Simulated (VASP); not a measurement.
# Cu in VASP: single point with PBEsol

Aim: the single point of Cu with PBEsol.

Program: VASP 6.6.1. These are calculated values, not measurements. Logs are shortened: lines on timing, memory, paths and dates and some standing lists are left out, and cuts for length are marked.

## (1) The cell of the first run

The cell holds a slab with vacuum, 15 atoms: a = 3.615 Å, b = 2.556 Å, c = 31.893 Å, α = 90.00°, β = 90.00°, γ = 90.00°.

## (2) Single point, PBEsol

Input file INCAR:

```
PREC = Accurate
ENCUT = 520
EDIFF = 1E-6
ISMEAR = 0
SIGMA = 0.1
LREAL = Auto
LASPH = True
NELM = 60
ALGO = Fast
ISIF = 2
LWAVE = False
LCHARG = True
LDIPOL = True
IDIPOL = 3
DIPOL = 0.5 0.5 0.500
GGA = PS
LELF = True
LVHAR = True
LVACPOTAV = True
NBANDS = 96
```

Input file KPOINTS:

```
Automatic mesh
0
Gamma
  11 15 1
```

Input file POSCAR:

```
Cu
1.0
    3.6150000000      0.0000000000      0.0000000000
    0.0000000000      2.5561910000      0.0000000000
    0.0000000000      0.0000000000     31.8933370000
Cu
15
Direct
    1.0000000000      0.0000000000      0.2296840000
    0.5000000000      0.5000000000      0.2643030000
    1.0000000000      0.0000000000      0.3051910000
    0.5000000000      0.5000000000      0.3436080000
    1.0000000000      1.0000000000      0.3828530000
    0.5000000000      0.5000000000      0.4218580000
    1.0000000000      1.0000000000      0.4609170000
    0.5000000000      0.5000000000      0.5000000000
    0.0000000000      0.0000000000      0.5390830000
    0.5000000000      0.5000000000      0.5781420000
    0.0000000000      1.0000000000      0.6171470000
    0.5000000000      0.5000000000      0.6563920000
    0.0000000000      1.0000000000      0.6948090000
    0.5000000000      0.5000000000      0.7356970000
    0.0000000000      1.0000000000      0.7703160000
```

Potentials or basis: VASP PAW PBE potentials, release 64 (Cu).

Run with:

```bash
> cat potpaw_PBE.64/Cu/POTCAR > POTCAR
> mpirun -np 1 vasp_std > vasp.out
```

OUTCAR:

```text
PREC = Accurate
   ENCUT = 520
   EDIFF = 1E-6
   ISMEAR = 0
   LREAL = Auto
   LASPH = True
   NELM = 60
   ISIF = 2
   GGA = PS

 ion  position               nearest neighbor table
   1  0.000  0.000  0.230-   3 2.41   2 2.47   2 2.47   2 2.47   2 2.47
   2  0.500  0.500  0.264-   1 2.47   1 2.47   1 2.47   1 2.47   4 2.53   3 2.57   3 2.57   3 2.57
                             3 2.57
   3  0.000  0.000  0.305-   1 2.41   5 2.48   4 2.53   4 2.53   4 2.53   4 2.53   2 2.57   2 2.57
                             2 2.57   2 2.57
   4  0.500  0.500  0.344-   6 2.50   2 2.53   3 2.53   3 2.53   3 2.53   3 2.53   5 2.54   5 2.54
                             5 2.54   5 2.54
   5  0.000  0.000  0.383-   3 2.48   7 2.49   6 2.54   6 2.54   6 2.54   6 2.54   4 2.54   4 2.54
                             4 2.54   4 2.54
   6  0.500  0.500  0.422-   8 2.49   4 2.50   5 2.54   5 2.54   5 2.54   5 2.54   7 2.54   7 2.54
                             7 2.54   7 2.54
   7  0.000  0.000  0.461-   5 2.49   9 2.49   6 2.54   6 2.54   6 2.54   6 2.54   8 2.54   8 2.54
                             8 2.54   8 2.54
   8  0.500  0.500  0.500-   6 2.49  10 2.49   9 2.54   7 2.54   7 2.54   9 2.54   7 2.54   9 2.54
                             7 2.54   9 2.54
   9  0.000  0.000  0.539-  11 2.49   7 2.49  10 2.54  10 2.54  10 2.54  10 2.54   8 2.54   8 2.54
                             8 2.54   8 2.54
  10  0.500  0.500  0.578-   8 2.49  12 2.50  11 2.54  11 2.54  11 2.54  11 2.54   9 2.54   9 2.54
                             9 2.54   9 2.54
  11  0.000  0.000  0.617-  13 2.48   9 2.49  10 2.54  10 2.54  10 2.54  10 2.54  12 2.54  12 2.54
                            12 2.54  12 2.54
  12  0.500  0.500  0.656-  10 2.50  14 2.53  13 2.53  13 2.53  13 2.53  13 2.53  11 2.54  11 2.54
                            11 2.54  11 2.54
  13  0.000  0.000  0.695-  15 2.41  11 2.48  12 2.53  12 2.53  12 2.53  12 2.53  14 2.57  14 2.57
                            14 2.57  14 2.57
  14  0.500  0.500  0.736-  15 2.47  15 2.47  15 2.47  15 2.47  12 2.53  13 2.57  13 2.57  13 2.57
                            13 2.57
  15  0.000  0.000  0.770-  13 2.41  14 2.47  14 2.47  14 2.47  14 2.47

  LATTYP: Found a simple orthorhombic cell.
 ALAT       =     2.5561910000
 B/A-ratio  =     1.4142135701
 C/A-ratio  =    12.4768990267

  Lattice vectors:

 A1 = (   0.0000000000,  -2.5561910000,   0.0000000000)
 A2 = (   3.6150000000,   0.0000000000,   0.0000000000)
 A3 = (   0.0000000000,   0.0000000000,  31.8933370000)

Analysis of symmetry for initial positions (statically):
=====================================================================
 Subroutine PRICEL returns:
 Original cell was already a primitive cell.

 Routine SETGRP: Setting up the symmetry group for a
 simple orthorhombic supercell.

 Subroutine GETGRP returns: Found  8 space group operations
 (whereof  8 operations were pure point group operations)
 out of a pool of  8 trial point group operations.

The static configuration has the point symmetry D_2h.

Analysis of symmetry for dynamics (positions and initial velocities):
=====================================================================
 Subroutine PRICEL returns:
 Original cell was already a primitive cell.

 Routine SETGRP: Setting up the symmetry group for a
 simple orthorhombic supercell.

 Subroutine GETGRP returns: Found  8 space group operations
 (whereof  8 operations were pure point group operations)
 out of a pool of  8 trial point group operations.

The dynamic configuration has the point symmetry D_2h.

 Subroutine INISYM returns: Found  8 space group operations
 (whereof  8 operations are pure point group operations),
 and found     1 'primitive' translations

----------------------------------------------------------------------------------------

                                     Primitive cell

  volume of cell :     294.7145

  direct lattice vectors                    reciprocal lattice vectors
     3.615000000  0.000000000  0.000000000     0.276625173  0.000000000  0.000000000
     0.000000000  2.556191000  0.000000000     0.000000000  0.391207073  0.000000000
     0.000000000  0.000000000 31.893337000     0.000000000  0.000000000  0.031354511

  length of vectors
[... 58 lines left out ...]
 Subroutine IBZKPT returns following result:
 ===========================================

 Found     48 irreducible k-points:

 Following reciprocal coordinates:
            Coordinates               Weight
  0.000000  0.000000  0.000000      1.000000
  0.090909  0.000000  0.000000      2.000000
  0.181818  0.000000  0.000000      2.000000
  0.272727  0.000000  0.000000      2.000000
  0.363636  0.000000  0.000000      2.000000
  0.454545  0.000000  0.000000      2.000000
[... 16 lines left out ...]
  0.363636  0.200000  0.000000      4.000000
  0.454545  0.200000  0.000000      4.000000
 [... further k-points ...]
   k-points           NKPTS =     48   k-points in BZ     NKDIM =     48   number of bands    NBANDS=     96
   number of dos      NEDOS =    301   number of ions     NIONS =     15
   total plane-waves  NPLWV = 134400
   dimension x,y,z NGX =    28 NGY =   20 NGZ =  240
   dimension x,y,z NGXF=    56 NGYF=   40 NGZF=  480
   ions per type =              15
   NGX,Y,Z   is equivalent  to a cutoff of  12.88, 13.01, 12.51 a.u.
   NGXF,Y,Z  is equivalent  to a cutoff of  25.75, 26.01, 25.02 a.u.
 SYSTEM =  unknown system
   PREC   = accura    normal or accurate (medium, high low for compatibility)
   ISTART =      0    job   : 0-new  1-cont  2-samecut
   ICHARG =      2    charge: 1-file 2-atom 10-const
   ISPIN  =      1    spin polarized calculation?
   LNONCOLLINEAR =      F non collinear calculations
   LSORBIT =      F    spin-orbit coupling
   LASPH  =      T    aspherical Exc in radial PAW
   ENCUT  =  520.0 eV  38.22 Ry    6.18 a.u.   6.72  4.75 59.30*2*pi/ulx,y,z
   NELM   =     60;   NELMIN=  2; NELMDL= -5     # of ELM steps
   EDIFF  = 0.1E-05   stopping-criterion for ELM
   LREAL  =      T    real-space projection
   EDIFFG = 0.1E-04   stopping-criterion for IOM
   NSW    =      0    number of steps for IOM
   IBRION =     -1    ionic relax: 0-MD 1-quasi-New 2-CG
   NFREE  =      0    steps in history (QN), initial steepest desc. (CG)
   ISIF   =      2    stress and relaxation
   ISYM   =      2    0-nonsym 1-usesym 2-fastsym
   POTIM  = 0.5000    time-step for ionic-motion
   TEBEG  =    0.0;   TEEND  =   0.0 temperature during run
   PSTRESS=    0.0 pullay stress
   NELECT =     165.0000    total number of electrons
   NUPDOWN=      -1.0000    fix difference up-down
   EMIN   =  10.00;   EMAX   =-10.00  energy-range for DOS
   EFERMI =   0.00;   METHOD = LEGACY
   ISMEAR =     0;   SIGMA  =   0.10  broadening in eV -4-tet -1-fermi 0-gaus
   EFERMI_NEDOS =   21; number of points for ismear=-14 and -15
   IALGO  =     68    algorithm
   IMIX   =      4    mixing-type and parameters
     AMIX     =   0.40;   BMIX     =  1.00
     AMIX_MAG =   1.60;   BMIX_MAG =  1.00
  volume/ion in A,a.u.               =      19.65       132.59
  Fermi-wavevector in a.u.,A,eV,Ry     =   1.349281  2.549771 24.770199  1.820558
  Thomas-Fermi vector in A             =   2.476880
   LORBIT       =      0    0 simple, 1 ext, 2 COOP (PROOUT), +10 PAW based schemes
   GGA     = PS    functional components
   LHFCALC =     F    Hartree Fock is set to
   AEXX    =    0.0000 exact exchange contribution
   IVDW    =     0    specifies the selected vdW correction
   LEPSILON=     F    determine dielectric tensor
   LRPA    =     F    only Hartree local field effects (RPA)
 non-spin polarized calculation
 RMM-DIIS sequential band-by-band and
 Gauss-broadening in eV      SIGMA  =   0.10
  energy-cutoff  :      520.00
  volume of cell :      294.71
 maximum number of plane-waves:      7991
 NGX is ok and might be reduce to    28

 number of electron     164.9999767 magnetization

 dipolmoment           0.000000      0.000000     -0.000000 electrons x Angstroem

 Free energy of the ion-electron system (eV)
  ---------------------------------------------------
  ext. energy  EPLUGINS =         0.00000000
  ---------------------------------------------------
  free energy    TOTEN  =       -62.43222177 eV

  energy without entropy =      -62.40445527  energy(sigma->0) =      -62.41833852

 E-fermi :   2.7013     XC(G=0):  -8.2489

 val. band max:        2.6911122315   @ k =   0.4545   0.1333   0.0000
 cond. band min:       2.7054236157   @ k =   0.2727   0.2667   0.0000
 fundamental gap:      0.0143113842
 Fermi energy:         2.7012878673

 k-point     1 :       0.0000    0.0000    0.0000
  band No.  band energies     occupation
      1      -6.7956      2.00000
      2      -6.4761      2.00000
      3      -5.9663      2.00000
      4      -5.2903      2.00000
      5      -4.4791      2.00000
      6      -3.5831      2.00000
[... 2317 lines left out ...]
     93       7.7415      0.00000
     94       7.7816      0.00000

 [... further k-points ...]

 [bands above 94 left out]

------------------------ aborting loop because EDIFF is reached ----------------------------------------

  FORCE on cell =-STRESS in cart. coord.  units (eV):
  Direction    XX          YY          ZZ          XY          YZ          ZX
  --------------------------------------------------------------------------------------
  -------------------------------------------------------------------------------------
  Total       -3.7932849     -6.3696460      0.6457102     -0.0000000      0.0000000      0.0000000
  in kB      -20.6217008    -34.6277532      3.5103197     -0.0000000      0.0000000      0.0000000
  external PRESSURE =     -17.2463781 kB  Pullay stress =       0.0000000 kB

 VOLUME and BASIS-vectors are now :
 -----------------------------------------------------------------------------
  energy-cutoff  :      520.00
  volume of cell :      294.71
      direct lattice vectors                 reciprocal lattice vectors
     3.615000000  0.000000000  0.000000000     0.276625173  0.000000000  0.000000000
     0.000000000  2.556191000  0.000000000     0.000000000  0.391207073  0.000000000
     0.000000000  0.000000000 31.893337000     0.000000000  0.000000000  0.031354511

 POSITION                                       TOTAL-FORCE (eV/Angst)
 -----------------------------------------------------------------------------------
      0.00000      0.00000      7.32539         0.000000      0.000000     -0.040802
      1.80750      1.27810      8.42950         0.000000      0.000000     -0.002269
      0.00000      0.00000      9.73356        -0.000000      0.000000     -0.003047
      1.80750      1.27810     10.95881         0.000000      0.000000      0.000588
      0.00000      0.00000     12.21046         0.000000      0.000000      0.001176
      1.80750      1.27810     13.45446         0.000000      0.000000      0.000497
      0.00000      0.00000     14.70018         0.000000      0.000000     -0.001571
      1.80750      1.27810     15.94667         0.000000      0.000000     -0.000000
      0.00000      0.00000     17.19316         0.000000      0.000000      0.001571
      1.80750      1.27810     18.43888         0.000000      0.000000     -0.000497
      0.00000      0.00000     19.68288         0.000000      0.000000     -0.001176
      1.80750      1.27810     20.93453         0.000000      0.000000     -0.000588
      0.00000      0.00000     22.15978         0.000000      0.000000      0.003047
      1.80750      1.27810     23.46383         0.000000      0.000000      0.002269
      0.00000      0.00000     24.56795         0.000000      0.000000      0.040802
 -----------------------------------------------------------------------------------
    total drift:                                0.000000      0.000000      0.000000

  FREE ENERGIE OF THE ION-ELECTRON SYSTEM (eV)
  ---------------------------------------------------
  free  energy   TOTEN  =       -62.4322217663 eV

  energy  without entropy=      -62.4044552728  energy(sigma->0) =      -62.41833852

 vacuum level on the upper side and lower side of the slab         7.157         7.157
```

Run time: 64 min. Hardware: 1 thread of Oxide Virtual Turin-like, shared host; peak memory 0.86 GiB.

Results:

* Free energy: -62.4322 eV
* Largest force: 0.041 eV/Å
* Band gap on the k mesh: zero (an odd number of electrons rules out a gap without spin polarisation)

Forces on the atoms (eV/Å):
```
Cu   0.000  0.000 -0.041
Cu   0.000  0.000 -0.002
Cu   0.000  0.000 -0.003
Cu   0.000  0.000  0.001
Cu   0.000  0.000  0.001
Cu   0.000  0.000  0.000
Cu   0.000  0.000 -0.002
Cu   0.000  0.000  0.000
Cu   0.000  0.000  0.002
Cu   0.000  0.000  0.000
Cu   0.000  0.000 -0.001
Cu   0.000  0.000 -0.001
Cu   0.000  0.000  0.003
Cu   0.000  0.000  0.002
Cu   0.000  0.000  0.041
```

Levels at points of the mesh, in eV from the Fermi level:
```csv
k point,band 80,band 81,band 82,band 83,band 84,band 85
"(0.00, 0.00, 0.00)",-1.38,-1.38,-1.21,-0.64,0.19,1.36
```

Caveat: the PAW data sets were made with another functional, which shifts forces and pressure a little.
